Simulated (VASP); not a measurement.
# CuIr2S4 (a cell with a defect) in VASP: single point with r2SCAN

Aim: the single point of CuIr2S4 (a cell with a defect) with r2SCAN.

All numbers are computed with VASP 6.6.1; they aren't measurements. Logs are shortened: lines on timing, memory, paths and dates and some standing lists are left out, and cuts for length are marked.

### 1 The cell of the first run

The cell holds a defect, 14 atoms: a = 7.223 Å, b = 7.049 Å, c = 6.824 Å, α = 61.93°, β = 60.40°, γ = 57.64°.

### 2 Single point, r2SCAN

Contents of POSCAR:

```
CuIr2S4
1.0
   -0.0295390000      4.9621920000      5.2491630000
    4.7475030000      0.0087840000      5.2108400000
    4.7359510000      4.9123170000      0.0203360000
Cu Ir S
2 4 8
Direct
    0.0174880000      0.9744080000      0.9852790000
    0.2021960000      0.2698950000      0.2591110000
    0.5977310000      0.6665810000      0.5887730000
    0.6403370000      0.6126350000      0.0906290000
    0.6514870000      0.1462980000      0.5914350000
    0.3978970000      0.3842650000      0.8485080000
    0.1342270000      0.6800840000      0.5731650000
    0.3983840000      0.3865780000      0.3918380000
    0.4011460000      0.9142180000      0.8388010000
    0.9158480000      0.3732980000      0.8717300000
    0.8507040000      0.3764270000      0.3833180000
    0.9021950000      0.8717880000      0.8597870000
    0.3464700000      0.8829630000      0.3934780000
    0.8560710000      0.8473270000      0.4377130000
```

Contents of INCAR.step1:

```
PREC = Accurate ; ENCUT = 520
ISMEAR = 1 ; SIGMA = 0.0121
LREAL = F ; LASPH = T
NELM = 100 ; NBANDS = 66
GGA = PE ; ALGO = Normal
EDIFF = 1E-4 ; LWAVE = T
LCHARG = F
```

Contents of INCAR.step2:

```
PREC = Accurate ; ENCUT = 520
EDIFF = 1E-6 ; ISMEAR = 1
SIGMA = 0.0121 ; LREAL = F
LASPH = T ; NELM = 100
ALGO = Normal ; ISIF = 2
LWAVE = F ; LCHARG = T
METAGGA = R2SCAN ; LMIXTAU = T
LELF = T ; LVHAR = T
NBANDS = 66 ; ISTART = 1
```

Contents of KPOINTS:

```
Automatic mesh
0
Gamma
  3 3 3
```

Potentials or basis: VASP PAW PBE potentials, release 64 (Cu, Ir, S).

On the command line:

```bash
$ cat potpaw_PBE.64/Cu/POTCAR potpaw_PBE.64/Ir/POTCAR potpaw_PBE.64/S/POTCAR > POTCAR
$ cp INCAR.step1 INCAR
$ mpirun -np 1 vasp_std > vasp.out
$ cp INCAR.step2 INCAR
$ mpirun -np 1 vasp_std > vasp.out
```

OUTCAR:

```text
PREC = Accurate
   ENCUT = 520
   EDIFF = 1E-6
   ISMEAR = 1
   LREAL = F
   LASPH = T
   NELM = 100
   ISIF = 2
   METAGGA = R2SCAN
   ISTART = 1

 ion  position               nearest neighbor table
   1  0.017  0.974  0.985-  12 1.97   9 2.29  10 2.31  14 2.58
   2  0.202  0.270  0.259-  11 2.04  13 2.22   6 2.38   8 2.59
   3  0.598  0.667  0.589-  13 2.22  14 2.36  11 2.38   9 2.39   6 2.53  10 2.97   4 3.41
   4  0.640  0.613  0.091-  10 2.21   9 2.45   8 2.48  11 2.50  12 2.73  13 2.73   3 3.41
   5  0.651  0.146  0.591-  14 2.22  11 2.24   8 2.24   6 2.36   9 2.52  12 2.56
   6  0.398  0.384  0.849-   5 2.36   2 2.38   3 2.53   7 2.66
   7  0.134  0.680  0.573-  14 2.13  13 2.18  12 2.30   8 2.30   6 2.66  10 2.77
   8  0.398  0.387  0.392-   5 2.24   7 2.30   4 2.48   2 2.59
   9  0.401  0.914  0.839-   1 2.29   3 2.39   4 2.45   5 2.52
  10  0.916  0.373  0.872-   4 2.21   1 2.31   7 2.77   3 2.97
  11  0.851  0.376  0.383-   2 2.04   5 2.24   3 2.38   4 2.50
  12  0.902  0.872  0.860-   1 1.97   7 2.30   5 2.56   4 2.73
  13  0.346  0.883  0.393-   7 2.18   3 2.22   2 2.22   4 2.73
  14  0.856  0.847  0.438-   7 2.13   5 2.22   3 2.36   1 2.58

  Warning from LATTYP: Got some problem with cell dimensions!
  Tried to take original basis but could not verify dimensions!
  LATTYP: Found a triclinic cell.
 ALAT       =     7.0492350932
 B/A-ratio  =     1.4809900867
 C/A-ratio  =     2.1362025532
 COS(alpha) =     0.0003432890
 COS(beta)  =     0.6377855169
 COS(gamma) =     0.7380403319

  Lattice vectors:

 A1 = (  -4.7475030000,  -0.0087840000,  -5.2108400000)
 A2 = (   0.0179870000,  -0.0586590000, -10.4396670000)
 A3 = ( -14.2489440000,  -4.8712260000,  -0.0023490000)

Analysis of symmetry for initial positions (statically):
=====================================================================
 Subroutine PRICEL returns:
 Original cell was already a primitive cell.

 Routine SETGRP: Setting up the symmetry group for a
 triclinic supercell.

 Subroutine GETGRP returns: Found  1 space group operations
 (whereof  1 operations were pure point group operations)
 out of a pool of  2 trial point group operations.

The static configuration has the point symmetry C_1 .

Analysis of symmetry for dynamics (positions and initial velocities):
=====================================================================
 Subroutine PRICEL returns:
 Original cell was already a primitive cell.

 Routine SETGRP: Setting up the symmetry group for a
 triclinic supercell.

 Subroutine GETGRP returns: Found  1 space group operations
 (whereof  1 operations were pure point group operations)
 out of a pool of  2 trial point group operations.

The dynamic configuration has the point symmetry C_1 .

 Subroutine INISYM returns: Found  1 space group operations
 (whereof  1 operations are pure point group operations),
 and found     1 'primitive' translations

----------------------------------------------------------------------------------------

                                     Primitive cell

  volume of cell :     244.9340

  direct lattice vectors                    reciprocal lattice vectors
    -0.029539000  4.962192000  5.249163000    -0.104506175  0.100360645  0.095044525
     4.747503000  0.008784000  5.210840000     0.104863505 -0.101498264  0.096539475
     4.735951000  4.912317000  0.020336000     0.105379719  0.102371808 -0.096182145

  length of vectors
     7.223429532  7.049235093  6.823525755     0.173283760  0.174980349  0.175601473

  position of ions in fractional coordinates (direct lattice)
     0.017488000  0.974408000  0.985279000
     0.202196000  0.269895000  0.259111000
     0.597731000  0.666581000  0.588773000
     0.640337000  0.612635000  0.090629000
     0.651487000  0.146298000  0.591435000
     0.397897000  0.384265000  0.848508000
[... 35 lines left out ...]

  Cartesian coordinates                     Fractional coordinates (reciprocal lattice)
    -0.034835392  0.033453548  0.031681508     0.333333333  0.000000000  0.000000000
     0.034954502 -0.033832755  0.032179825     0.000000000  0.333333333  0.000000000
     0.035126573  0.034123936 -0.032060715    -0.000000000 -0.000000000  0.333333333

  Length of vectors
     0.057761253  0.058326783  0.058533824

  Shift w.r.t. Gamma in fractional coordinates (k-lattice)
     0.000000000  0.000000000  0.000000000

 Subroutine IBZKPT returns following result:
 ===========================================

 Found     14 irreducible k-points:

 Following reciprocal coordinates:
            Coordinates               Weight
  0.000000  0.000000  0.000000      1.000000
  0.333333  0.000000 -0.000000      2.000000
 -0.000000  0.333333 -0.000000      2.000000
  0.333333  0.333333 -0.000000      2.000000
 -0.333333  0.333333  0.000000      2.000000
  0.000000 -0.000000  0.333333      2.000000
  0.333333 -0.000000  0.333333      2.000000
 -0.333333  0.000000  0.333333      2.000000
 -0.000000  0.333333  0.333333      2.000000
  0.333333  0.333333  0.333333      2.000000
 -0.333333  0.333333  0.333333      2.000000
  0.000000 -0.333333  0.333333      2.000000
  0.333333 -0.333333  0.333333      2.000000
 -0.333333 -0.333333  0.333333      2.000000
   k-points           NKPTS =     14   k-points in BZ     NKDIM =     14   number of bands    NBANDS=     66
   number of dos      NEDOS =    301   number of ions     NIONS =     14
   total plane-waves  NPLWV = 157464
   dimension x,y,z NGX =    54 NGY =   54 NGZ =   54
   dimension x,y,z NGXF=   108 NGYF=  108 NGZF=  108
   ions per type =               2   4   8
   NGX,Y,Z   is equivalent  to a cutoff of  12.43, 12.74, 13.16 a.u.
   NGXF,Y,Z  is equivalent  to a cutoff of  24.86, 25.47, 26.31 a.u.
 SYSTEM =  unknown system
   PREC   = accura    normal or accurate (medium, high low for compatibility)
   ISTART =      1    job   : 0-new  1-cont  2-samecut
   ICHARG =      0    charge: 1-file 2-atom 10-const
   ISPIN  =      1    spin polarized calculation?
   LNONCOLLINEAR =      F non collinear calculations
   LSORBIT =      F    spin-orbit coupling
   LASPH  =      T    aspherical Exc in radial PAW
   ENCUT  =  520.0 eV  38.22 Ry    6.18 a.u.  13.43 13.11 12.69*2*pi/ulx,y,z
   NELM   =    100;   NELMIN=  2; NELMDL=  0     # of ELM steps
   EDIFF  = 0.1E-05   stopping-criterion for ELM
   LREAL  =      F    real-space projection
   EDIFFG = 0.1E-04   stopping-criterion for IOM
   NSW    =      0    number of steps for IOM
   IBRION =     -1    ionic relax: 0-MD 1-quasi-New 2-CG
   NFREE  =      0    steps in history (QN), initial steepest desc. (CG)
   ISIF   =      2    stress and relaxation
   ISYM   =      2    0-nonsym 1-usesym 2-fastsym
   POTIM  = 0.5000    time-step for ionic-motion
   TEBEG  =    0.0;   TEEND  =   0.0 temperature during run
   PSTRESS=    0.0 pullay stress
   NELECT =     106.0000    total number of electrons
   NUPDOWN=      -1.0000    fix difference up-down
   EMIN   =  10.00;   EMAX   =-10.00  energy-range for DOS
   EFERMI =   0.00;   METHOD = LEGACY
   ISMEAR =     1;   SIGMA  =   0.01  broadening in eV -4-tet -1-fermi 0-gaus
   EFERMI_NEDOS =   21; number of points for ismear=-14 and -15
   IALGO  =     38    algorithm
   IMIX   =      4    mixing-type and parameters
     AMIX     =   0.40;   BMIX     =  1.00
     AMIX_MAG =   1.60;   BMIX_MAG =  1.00
  volume/ion in A,a.u.               =      17.50       118.06
  Fermi-wavevector in a.u.,A,eV,Ry     =   1.238303  2.340054 20.863111  1.533395
  Thomas-Fermi vector in A             =   2.372834
   LORBIT       =      0    0 simple, 1 ext, 2 COOP (PROOUT), +10 PAW based schemes
   METAGGA = R2SCAN    functional components
   LHFCALC =     F    Hartree Fock is set to
   AEXX    =    0.0000 exact exchange contribution
   IVDW    =     0    specifies the selected vdW correction
   LEPSILON=     F    determine dielectric tensor
   LRPA    =     F    only Hartree local field effects (RPA)
 non-spin polarized calculation
 Methfessel and Paxton  Order N= 1 SIGMA  =   0.01
  energy-cutoff  :      520.00
  volume of cell :      244.93
 maximum number of plane-waves:      6610
 NGX is ok and might be reduce to    54
   NGX = 27   NGY = 27   NGZ = 25

 number of electron     105.9999996 magnetization

 Free energy of the ion-electron system (eV)
  ---------------------------------------------------
  ext. energy  EPLUGINS =         0.00000000
  ---------------------------------------------------
  free energy    TOTEN  =      -291.46099177 eV

  energy without entropy =     -291.46055122  energy(sigma->0) =     -291.46084492

 E-fermi :   6.2484     XC(G=0): -11.5426

 val. band max:        6.2468587327   @ k =  -0.3333   0.0000   0.3333
 cond. band min:       6.2500009110   @ k =   0.3333   0.3333   0.3333
 fundamental gap:      0.0031421783
 Fermi energy:         6.2483680983

 k-point     1 :       0.0000    0.0000    0.0000
  band No.  band energies     occupation
      1     -12.0448      2.00000
      2      -8.9846      2.00000
      3      -8.8796      2.00000
      4      -8.4638      2.00000
      5      -8.1609      2.00000
      6      -7.8000      2.00000
[... 941 lines left out ...]
     64       9.8092      0.00000
     65      10.8996      0.00000
 [bands above 65 left out]

------------------------ aborting loop because EDIFF is reached ----------------------------------------

  FORCE on cell =-STRESS in cart. coord.  units (eV):
  Direction    XX          YY          ZZ          XY          YZ          ZX
  --------------------------------------------------------------------------------------
  -------------------------------------------------------------------------------------
  Total       18.5771824     -0.0268977      0.4975628      1.3231557      1.2361872      1.4524096
  in kB      121.5181893     -0.1759452      3.2546881      8.6551063      8.0862222      9.5005893
  external PRESSURE =      41.5323108 kB  Pullay stress =       0.0000000 kB

 VOLUME and BASIS-vectors are now :
 -----------------------------------------------------------------------------
  energy-cutoff  :      520.00
  volume of cell :      244.93
      direct lattice vectors                 reciprocal lattice vectors
    -0.029539000  4.962192000  5.249163000    -0.104506175  0.100360645  0.095044525
     4.747503000  0.008784000  5.210840000     0.104863505 -0.101498264  0.096539475
     4.735951000  4.912317000  0.020336000     0.105379719  0.102371808 -0.096182145

 POSITION                                       TOTAL-FORCE (eV/Angst)
 -----------------------------------------------------------------------------------
      9.29172      4.93534      5.18932         1.785389      1.533003      1.488668
      2.50249      2.27854      2.47301        -0.317078      1.575054      0.868863
      5.93534      5.86415      6.62301         0.590274      2.438949      0.251446
      3.31879      3.62805      6.55542         2.802118      0.957765      0.494184
      3.47631      6.13940      4.19412         0.426497      1.296644     -2.368481
      5.83104      6.14596      4.10822         1.929565     -1.694740      1.337060
      5.93922      3.48760      4.26004        -0.223956      4.021196     -1.495347
      3.67924      3.90509      4.11355        -1.971166     -2.063313      1.352684
      8.30092      6.11905      6.88658        -0.845215      1.204075     -0.377836
      5.87365      8.83011      6.77036        -0.506165     -1.136315     -0.147349
      3.57733      6.10764      6.43478         1.201782     -2.740813     -0.214900
      8.18408      8.70807      9.29600        -0.699954     -2.719135     -3.072640
      6.04513      3.65990      6.42766        -1.688183      0.009251      1.160969
      6.07039      6.40562      8.91784        -2.483908     -2.681620      0.722679
 -----------------------------------------------------------------------------------
    total drift:                                0.003477     -0.002545     -0.004674

  FREE ENERGIE OF THE ION-ELECTRON SYSTEM (eV)
  ---------------------------------------------------
  free  energy   TOTEN  =      -291.4609917746 eV

  energy  without entropy=     -291.4605512217  energy(sigma->0) =     -291.46084492
```

Run time: 14 min. Hardware: 1 thread of Intel Xeon 6975P-C (Granite Rapids), shared host; peak memory 0.54 GiB.

What came out:

* Free energy: -291.4610 eV
* Pressure: 4.2 GPa
* Largest force: 4.296 eV/Å
* Band gap on the k mesh: zero (filled and empty bands overlap)

Forces on the atoms (eV/Å):
```
Cu   1.785  1.533  1.489
Cu  -0.317  1.575  0.869
Ir   0.590  2.439  0.251
Ir   2.802  0.958  0.494
Ir   0.426  1.297 -2.368
Ir   1.930 -1.695  1.337
S   -0.224  4.021 -1.495
S   -1.971 -2.063  1.353
S   -0.845  1.204 -0.378
S   -0.506 -1.136 -0.147
S    1.202 -2.741 -0.215
S   -0.700 -2.719 -3.073
S   -1.688  0.009  1.161
S   -2.484 -2.682  0.723
```

Caveat: the k points lie up to 0.37 Å⁻¹ apart; the PAW data sets were made with another functional, which shifts forces and pressure a little; spin-orbit coupling is left out, which moves the levels of the heavy elements. With open d or f shells a metallic result of r2SCAN can be an artefact of self-interaction; +U or a hybrid may open a gap.
